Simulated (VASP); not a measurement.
# InAs (rocksalt type) (Fm-3m) in VASP: a series of runs

Runs on InAs (rocksalt type). Level: LDA. Tasks: single point.

Program: VASP 6.6.1. These are calculated values, not measurements. Logs are shortened: lines on timing, memory, paths and dates and some standing lists are left out, and cuts for length are marked.

## (1) The cell of the first run

It takes space group Fm-3m (No. 225, cubic). Conventional cell: a = 5.602 Å, b = 5.602 Å, c = 5.602 Å, α = 90.00°, β = 90.00°, γ = 90.00°. Within 3.7 Å of In (site symmetry m-3m) lie 6 As at 2.80 Å. As (site symmetry m-3m) has 6 In at 2.80 Å within 3.7 Å.

## (2) Single point, LDA

File INCAR:

```
SYSTEM = InAs
PREC = Accurate
ENCUT = 500
EDIFF = 1E-6
ISMEAR = -1
SIGMA = 0.1
LREAL = .False.
LASPH = .True.
NELM = 120
ALGO = Normal
ISIF = 2
LWAVE = .False.
LCHARG = .False.
NBANDS = 16
GGA_COMPAT = .False.
```

File KPOINTS:

```
Automatic mesh
0
Gamma
  13 13 13
  0 0 0
```

File POSCAR:

```
InAs
1.0
    0.0000000000      2.8012103332      2.8012103332
    2.8012103332      0.0000000000      2.8012103332
    2.8012103332      2.8012103332      0.0000000000
In As
1 1
Direct
    0.0000000000      0.0000000000      0.0000000000
    0.5000000000      0.5000000000      0.5000000000
```

Potentials or basis: VASP PAW LDA potentials, release 64 (In_d, As).

Started as:

```bash
> cat potpaw_LDA.64/In_d/POTCAR potpaw_LDA.64/As/POTCAR > POTCAR
> mpirun -np 1 vasp_std > vasp.out
```

OUTCAR:

```text
SYSTEM = InAs
   PREC = Accurate
   ENCUT = 500
   EDIFF = 1E-6
   ISMEAR = -1
   LREAL = .False.
   LASPH = .True.
   NELM = 120
   ISIF = 2

 ion  position               nearest neighbor table
   1  0.000  0.000  0.000-   2 2.80   2 2.80   2 2.80   2 2.80   2 2.80   2 2.80
   2  0.500  0.500  0.500-   1 2.80   1 2.80   1 2.80   1 2.80   1 2.80   1 2.80

  LATTYP: Found a face centered cubic cell.
 ALAT       =     5.6024206664

  Lattice vectors:

 A1 = (   0.0000000000,   2.8012103332,   2.8012103332)
 A2 = (   2.8012103332,   0.0000000000,   2.8012103332)
 A3 = (   2.8012103332,   2.8012103332,   0.0000000000)

Analysis of symmetry for initial positions (statically):
=====================================================================
 Subroutine PRICEL returns:
 Original cell was already a primitive cell.

 Routine SETGRP: Setting up the symmetry group for a
 face centered cubic supercell.

 Subroutine GETGRP returns: Found 48 space group operations
 (whereof 48 operations were pure point group operations)
 out of a pool of 48 trial point group operations.

The static configuration has the point symmetry O_h .

Analysis of symmetry for dynamics (positions and initial velocities):
=====================================================================
 Subroutine PRICEL returns:
 Original cell was already a primitive cell.

 Routine SETGRP: Setting up the symmetry group for a
 face centered cubic supercell.

 Subroutine GETGRP returns: Found 48 space group operations
 (whereof 48 operations were pure point group operations)
 out of a pool of 48 trial point group operations.

The dynamic configuration has the point symmetry O_h .

 Subroutine INISYM returns: Found 48 space group operations
 (whereof 48 operations are pure point group operations),
 and found     1 'primitive' translations

----------------------------------------------------------------------------------------

                                     Primitive cell

  volume of cell :      43.9610

  direct lattice vectors                    reciprocal lattice vectors
     0.000000000  2.801210333  2.801210333    -0.178494272  0.178494272  0.178494272
     2.801210333  0.000000000  2.801210333     0.178494272 -0.178494272  0.178494272
     2.801210333  2.801210333  0.000000000     0.178494272  0.178494272 -0.178494272

  length of vectors
     3.961509644  3.961509644  3.961509644     0.309161148  0.309161148  0.309161148

  position of ions in fractional coordinates (direct lattice)
     0.000000000  0.000000000  0.000000000
     0.500000000  0.500000000  0.500000000

  ion indices of the primitive-cell ions
   primitive index   ion index
                 1           1
                 2           2

----------------------------------------------------------------------------------------

 KPOINTS: Automatic mesh

Automatic generation of k-mesh.
 Grid dimensions read from file:
 generate k-points for:   13   13   13

 Generating k-lattice:

  Cartesian coordinates                     Fractional coordinates (reciprocal lattice)
    -0.013730329  0.013730329  0.013730329     0.076923077  0.000000000  0.000000000
     0.013730329 -0.013730329  0.013730329     0.000000000  0.076923077  0.000000000
     0.013730329  0.013730329 -0.013730329     0.000000000  0.000000000  0.076923077

  Length of vectors
     0.023781627  0.023781627  0.023781627

  Shift w.r.t. Gamma in fractional coordinates (k-lattice)
     0.000000000  0.000000000  0.000000000

 Subroutine IBZKPT returns following result:
 ===========================================

 Found     84 irreducible k-points:

 Following reciprocal coordinates:
            Coordinates               Weight
  0.000000  0.000000  0.000000      1.000000
  0.076923  0.000000  0.000000      8.000000
  0.153846  0.000000  0.000000      8.000000
  0.230769  0.000000  0.000000      8.000000
  0.307692  0.000000  0.000000      8.000000
  0.384615  0.000000  0.000000      8.000000
[... 16 lines left out ...]
  0.384615  0.153846  0.000000     24.000000
  0.461538  0.153846  0.000000     24.000000
 [... further k-points ...]
   k-points           NKPTS =     84   k-points in BZ     NKDIM =     84   number of bands    NBANDS=     16
   number of dos      NEDOS =    301   number of ions     NIONS =      2
   total plane-waves  NPLWV =  27000
   dimension x,y,z NGX =    30 NGY =   30 NGZ =   30
   dimension x,y,z NGXF=    60 NGYF=   60 NGZF=   60
   ions per type =               1   1
   NGX,Y,Z   is equivalent  to a cutoff of  12.59, 12.59, 12.59 a.u.
   NGXF,Y,Z  is equivalent  to a cutoff of  25.18, 25.18, 25.18 a.u.
 SYSTEM =  InAs
   PREC   = accura    normal or accurate (medium, high low for compatibility)
   ISTART =      0    job   : 0-new  1-cont  2-samecut
   ICHARG =      2    charge: 1-file 2-atom 10-const
   ISPIN  =      1    spin polarized calculation?
   LNONCOLLINEAR =      F non collinear calculations
   LSORBIT =      F    spin-orbit coupling
   LASPH  =      T    aspherical Exc in radial PAW
   ENCUT  =  500.0 eV  36.75 Ry    6.06 a.u.   7.22  7.22  7.22*2*pi/ulx,y,z
   NELM   =    120;   NELMIN=  2; NELMDL= -5     # of ELM steps
   EDIFF  = 0.1E-05   stopping-criterion for ELM
   LREAL  =      F    real-space projection
   EDIFFG = 0.1E-04   stopping-criterion for IOM
   NSW    =      0    number of steps for IOM
   IBRION =     -1    ionic relax: 0-MD 1-quasi-New 2-CG
   NFREE  =      0    steps in history (QN), initial steepest desc. (CG)
   ISIF   =      2    stress and relaxation
   ISYM   =      2    0-nonsym 1-usesym 2-fastsym
   POTIM  = 0.5000    time-step for ionic-motion
   TEBEG  =    0.0;   TEEND  =   0.0 temperature during run
   PSTRESS=    0.0 pullay stress
   NELECT =      18.0000    total number of electrons
   NUPDOWN=      -1.0000    fix difference up-down
   EMIN   =  10.00;   EMAX   =-10.00  energy-range for DOS
   EFERMI =   0.00;   METHOD = LEGACY
   ISMEAR =    -1;   SIGMA  =   0.10  broadening in eV -4-tet -1-fermi 0-gaus
   EFERMI_NEDOS =   21; number of points for ismear=-14 and -15
   IALGO  =     38    algorithm
   IMIX   =      4    mixing-type and parameters
     AMIX     =   0.40;   BMIX     =  1.00
     AMIX_MAG =   1.60;   BMIX_MAG =  1.00
  volume/ion in A,a.u.               =      21.98       148.33
  Fermi-wavevector in a.u.,A,eV,Ry     =   1.215654  2.297253 20.106886  1.477814
  Thomas-Fermi vector in A             =   2.351034
   LORBIT       =      0    0 simple, 1 ext, 2 COOP (PROOUT), +10 PAW based schemes
   GGA     = CA    functional components
   LHFCALC =     F    Hartree Fock is set to
   AEXX    =    0.0000 exact exchange contribution
   IVDW    =     0    specifies the selected vdW correction
   LEPSILON=     F    determine dielectric tensor
   LRPA    =     F    only Hartree local field effects (RPA)
 non-spin polarized calculation
  energy-cutoff  :      500.00
  volume of cell :       43.96
 maximum number of plane-waves:      1139
 NGX is ok and might be reduce to    30

 number of electron      18.0000002 magnetization

 Free energy of the ion-electron system (eV)
  ---------------------------------------------------
  ext. energy  EPLUGINS =         0.00000000
  ---------------------------------------------------
  free energy    TOTEN  =        -8.77959225 eV

  energy without entropy =       -8.74626191  energy(sigma->0) =       -8.76292708

 E-fermi :   6.6738     XC(G=0): -10.7017

 val. band max:        6.6550645228   @ k =  -0.0769   0.0769   0.0000
 cond. band min:       6.6908245160   @ k =   0.3077   0.0000   0.0000
 fundamental gap:      0.0357599932
 Fermi energy:         6.6738044285

 k-point     1 :       0.0000    0.0000    0.0000
  band No.  band energies     occupation
      1      -7.6704      2.00000
      2      -7.6704      2.00000
      3      -7.6428      2.00000
      4      -7.6428      2.00000
      5      -7.6428      2.00000
      6      -5.9930      2.00000
[... 8 lines left out ...]
     15      14.4749      0.00000
     16      14.4749      0.00000

 k-point     2 :       0.0769    0.0000    0.0000
  band No.  band energies     occupation
      1      -7.6735      2.00000
      2      -7.6735      2.00000
      3      -7.6431      2.00000
      4      -7.6395      2.00000
      5      -7.6395      2.00000
      6      -5.9218      2.00000
[... 8 lines left out ...]
     15      14.3838      0.00000
     16      14.5141      0.00000

 k-point     3 :       0.1538    0.0000    0.0000
  band No.  band energies     occupation
      1      -7.6836      2.00000
      2      -7.6836      2.00000
      3      -7.6443      2.00000
      4      -7.6288      2.00000
      5      -7.6288      2.00000
      6      -5.7110      2.00000
[... 8 lines left out ...]
     15      14.7567      0.00000
     16      14.7567      0.00000

 k-point     4 :       0.2308    0.0000    0.0000
  band No.  band energies     occupation
      1      -7.6991      2.00000
      2      -7.6991      2.00000
      3      -7.6469      2.00000
      4      -7.6123      2.00000
      5      -7.6123      2.00000
      6      -5.3719      2.00000
[... 8 lines left out ...]
     15      15.4361      0.00000
     16      15.4361      0.00000
[... 324 lines left out ...]
 k-point    22 :       0.3077    0.1538    0.0000
  band No.  band energies     occupation
      1      -7.7800      2.00000
      2      -7.6748      2.00000
      3      -7.6563      2.00000
      4      -7.6038      2.00000
      5      -7.5896      2.00000
      6      -4.9404      2.00000
[... 8 lines left out ...]
     15      17.0959      0.00000
     16      17.4884      0.00000

 k-point    23 :       0.3846    0.1538    0.0000
  band No.  band energies     occupation
      1      -7.7980      2.00000
      2      -7.6907      2.00000
      3      -7.6526      2.00000
      4      -7.5968      2.00000
      5      -7.5741      2.00000
      6      -4.4778      2.00000
[... 8 lines left out ...]
     15      17.9164      0.00000
     16      18.4420      0.00000

 k-point    24 :       0.4615    0.1538    0.0000
  band No.  band energies     occupation
      1      -7.8047      2.00000
      2      -7.7066      2.00000
      3      -7.6479      2.00000
      4      -7.5915      2.00000
      5      -7.5656      2.00000
      6      -4.0332      2.00000
[... 8 lines left out ...]
     15      18.9448      0.00000
     16      19.2436      0.00000

 [... further k-points ...]

------------------------ aborting loop because EDIFF is reached ----------------------------------------

  FORCE on cell =-STRESS in cart. coord.  units (eV):
  Direction    XX          YY          ZZ          XY          YZ          ZX
  --------------------------------------------------------------------------------------
  -------------------------------------------------------------------------------------
  Total        0.0682379      0.0682379      0.0682379      0.0000000      0.0000000      0.0000000
  in kB        2.4869616      2.4869616      2.4869616      0.0000000      0.0000000      0.0000000
  external PRESSURE =       2.4869616 kB  Pullay stress =       0.0000000 kB

 VOLUME and BASIS-vectors are now :
 -----------------------------------------------------------------------------
  energy-cutoff  :      500.00
  volume of cell :       43.96
      direct lattice vectors                 reciprocal lattice vectors
     0.000000000  2.801210333  2.801210333    -0.178494272  0.178494272  0.178494272
     2.801210333  0.000000000  2.801210333     0.178494272 -0.178494272  0.178494272
     2.801210333  2.801210333  0.000000000     0.178494272  0.178494272 -0.178494272

 POSITION                                       TOTAL-FORCE (eV/Angst)
 -----------------------------------------------------------------------------------
      0.00000      0.00000      0.00000         0.000000      0.000000     -0.000000
      2.80121      2.80121      2.80121        -0.000000     -0.000000      0.000000
 -----------------------------------------------------------------------------------
    total drift:                               -0.000000      0.000000      0.000000

  FREE ENERGIE OF THE ION-ELECTRON SYSTEM (eV)
  ---------------------------------------------------
  free  energy   TOTEN  =        -8.7795922462 eV

  energy  without entropy=       -8.7462619141  energy(sigma->0) =       -8.76292708
```

Run time: 85 s. Hardware: 1 thread of Intel Xeon 8259CL, shared host; peak memory 0.19 GiB.

Results:

- Free energy: -8.7796 eV
- Pressure: 0.2 GPa
- Band gap on the k mesh: zero (bands 9 and 10 overlap by 2.87 eV)

Levels at points of the mesh, in eV from the Fermi level:
```csv
k point,band 7,band 8,band 9,band 10,band 11,band 12
"(0.00, 0.00, 0.00)",-0.23,-0.23,-0.23,-0.23,7.33,7.33
```

Caveat: spin-orbit coupling is left out, which moves the levels of the heavy elements.

## (3) Single point, LDA (21.98 Å³/atom)

File INCAR:

```
SYSTEM = InAs
PREC = Accurate
ENCUT = 500
EDIFF = 1E-6
ISMEAR = -1
SIGMA = 0.1
LREAL = .FALSE.
LASPH = .TRUE.
NELM = 120
ALGO = Normal
ISIF = 2
LWAVE = .FALSE.
LCHARG = .FALSE.
GGA = CA
NBANDS = 16
GGA_COMPAT = .FALSE.
```

File KPOINTS:

```
regular mesh
0
G
  13 13 13
  0 0 0
```

POSCAR is that of step 2.

Potentials or basis: VASP PAW LDA potentials, release 64 (In_d, As).

Started as:

```bash
> cat potpaw_LDA.64/In_d/POTCAR potpaw_LDA.64/As/POTCAR > POTCAR
> mpirun -np 1 vasp_std > vasp.out
```

OUTCAR:

```text
SYSTEM = InAs
   PREC = Accurate
   ENCUT = 500
   EDIFF = 1E-6
   ISMEAR = -1
   LREAL = .FALSE.
   LASPH = .TRUE.
   NELM = 120
   ISIF = 2
   GGA = CA

 ion  position               nearest neighbor table
   1  0.000  0.000  0.000-   2 2.80   2 2.80   2 2.80   2 2.80   2 2.80   2 2.80
   2  0.500  0.500  0.500-   1 2.80   1 2.80   1 2.80   1 2.80   1 2.80   1 2.80

  LATTYP: Found a face centered cubic cell.
 ALAT       =     5.6024206664

  Lattice vectors:

[... 641 lines left out ...]
 [... further k-points ...]

------------------------ aborting loop because EDIFF is reached ----------------------------------------

  FORCE on cell =-STRESS in cart. coord.  units (eV):
  Direction    XX          YY          ZZ          XY          YZ          ZX
  --------------------------------------------------------------------------------------
  -------------------------------------------------------------------------------------
  Total        0.0682379      0.0682379      0.0682379      0.0000000      0.0000000      0.0000000
  in kB        2.4869616      2.4869616      2.4869616      0.0000000      0.0000000      0.0000000
  external PRESSURE =       2.4869616 kB  Pullay stress =       0.0000000 kB

 VOLUME and BASIS-vectors are now :
 -----------------------------------------------------------------------------
  energy-cutoff  :      500.00
  volume of cell :       43.96
      direct lattice vectors                 reciprocal lattice vectors
     0.000000000  2.801210333  2.801210333    -0.178494272  0.178494272  0.178494272
     2.801210333  0.000000000  2.801210333     0.178494272 -0.178494272  0.178494272
     2.801210333  2.801210333  0.000000000     0.178494272  0.178494272 -0.178494272

 POSITION                                       TOTAL-FORCE (eV/Angst)
 -----------------------------------------------------------------------------------
      0.00000      0.00000      0.00000         0.000000      0.000000     -0.000000
      2.80121      2.80121      2.80121        -0.000000     -0.000000      0.000000
 -----------------------------------------------------------------------------------
    total drift:                               -0.000000      0.000000      0.000000

  FREE ENERGIE OF THE ION-ELECTRON SYSTEM (eV)
  ---------------------------------------------------
  free  energy   TOTEN  =        -8.7795922462 eV

  energy  without entropy=       -8.7462619141  energy(sigma->0) =       -8.76292708
```

Wall time 90 s (1 thread of Intel Xeon 8259CL, shared host); peak memory 0.19 GiB.

Results:

```yaml
Free_energy: -8.7796 eV
Pressure: 0.2 GPa
Band_gap_on_the_k_mesh: zero (bands 9 and 10 overlap by 2.87 eV)
```

Levels at points of the mesh, in eV from the Fermi level:
```
           k point  band 5  band 6  band 7  band 8  band 9  band 10  band 11  band 12  band 13  band 14
(0.00, 0.00, 0.00)  -14.32  -12.67   -0.23   -0.23   -0.23    -0.23     7.33     7.33     7.33     7.80
```

Caveat: spin-orbit coupling is left out, which moves the levels of the heavy elements.

The gap in the log of VASP goes by the Fermi energy; the results here count the filled bands.